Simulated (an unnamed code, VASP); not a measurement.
Two plane-wave programs on SiGe2

```
CELL_PARAMETERS angstrom
-2.94801 2.94801 2.52935
2.94801 -2.94801 2.52935
2.94801 2.94801 -2.52935
ATOMIC_POSITIONS crystal
Si 0.25000 0.25000 0.00000
Si 0.75000 0.75000 0.00000
Ge 0.65574 0.84426 0.50000
Ge 0.84426 0.34426 0.18851
Ge 0.34426 0.15574 0.50000
Ge 0.15574 0.65574 0.81149
```

Change from the starting cell: species swapped into the VSb2 type (I4/mcm, No. 140).

Alike in both runs: task relaxation of cell and atoms; functional PBE; k mesh 4 × 4 × 4; occupations gaussian, width 0.1 eV; no spin polarisation.

|  | VASP | unnamed code |
| --- | --- | --- |
| version | VASP 6.6.1 | unnamed code |
| potentials or method | VASP PAW PBE potentials, release 64 (Si, Ge_d), cutoff 600 eV | scalar-relativistic, plane waves, PAW |
| valence electrons in the cell | 64 | 64 |

|  | VASP | unnamed code | unnamed code less VASP |
| --- | --- | --- | --- |
| gap on the k mesh at the Fermi level, each at its own relaxed structure (eV) | none | none | - |
| relaxed volume (Å³/atom) | 18.29 | 18.23 | -0.052 |
| relaxed cell length with the largest relative difference (Å) | 5.267 | 5.261 | -0.0061 |

A gap of «none» marks a metal or a gap that the smearing closes.

The k mesh is coarse, so the values compare programs but aren't converged. Noted on VASP's run: the volume moved by over 15 %.

Cost of the runs:

|  | VASP | unnamed code |
| --- | --- | --- |
| wall time | not given | 17 s |
| run on | 1 core | 1 thread |
| processor | Intel Xeon 6975P-C | Arm Neoverse V1 |
| launch command | `mpirun -np 1 vasp_std > vasp.out` | `dft run input.yaml --threads 1 --pin off --max-ram 2560MiB --backend cpu --events-out ev --progress --plain --runs-dir out` |

Each run was timed once on a host shared with other jobs, which can slow it. The unnamed code's time covers its whole relaxation, of 5 steps. The unnamed code was a development build. These times show the scale of the cost.
